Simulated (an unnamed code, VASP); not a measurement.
**One calculation of HfZrTe2Se2, two programs**

```
Zr Se Hf Te
1.0
     3.81008    0.00000    0.00000
    -1.90504    3.29962    0.00000
     0.00000    0.00000   24.39673
Zr Se Hf Te
1 2 1 2
Direct
  0.00000 0.00000 0.24978
  0.33333 0.66667 0.31511
  0.66667 0.33333 0.18445
  0.83333 0.00000 0.52721
  0.50000 0.33333 0.60323
  0.50000 0.33333 0.45119
```

Alike in both runs: task single point; functional PBE; dispersion D3(BJ); k mesh 9 × 9 × 1; occupations gaussian, width 0.05 eV; no spin polarisation.

|  | VASP | unnamed code |
| --- | --- | --- |
| version | VASP 6.6.1 | unnamed code |
| potentials or method | VASP PAW PBE potentials, release 64 (Zr_sv, Se, Hf_pv, Te), cutoff 400 eV | scalar-relativistic, plane waves, PAW |
| valence electrons in the cell | 46 | 102 |

VASP gave:

| Property | Result |
| --- | --- |
| gap on the k mesh at the Fermi level (eV) | 0.11 |
| least direct gap on the mesh (eV) | 0.53 |
| rms of the force components (eV/Å) | 0.094 |

Task: Estimate the unnamed code's values.

Result: gap on the k mesh at the Fermi level (eV): 0.10; least direct gap on the mesh (eV): 0.52; rms of the force components (eV/Å): 0.102.

Atom by atom the forces differ by 0.008 eV/Å (rms over components). VASP's potentials hold 46 valence electrons a cell and the unnamed code's 102, so a difference there can come from the potentials and not from the codes.

Neither program's run includes spin-orbit coupling.

Time and hardware:

|  | VASP | unnamed code |
| --- | --- | --- |
| wall time | not given | 75 s |
| run on | 1 core | 1 thread |
| processor | AMD EPYC 7R13 | Intel Xeon Platinum 8488C (Sapphire Rapids) |
| launch command | `mpirun -np 1 vasp_std > vasp.out` | `dft run input.yaml --threads 1 --pin off --max-ram 3072MiB --backend cpu --events-out ev --progress --plain --runs-dir out` |

Each run was timed once on a shared host, so it is rough. A time includes anything else that the run computed. The unnamed code was a development build.
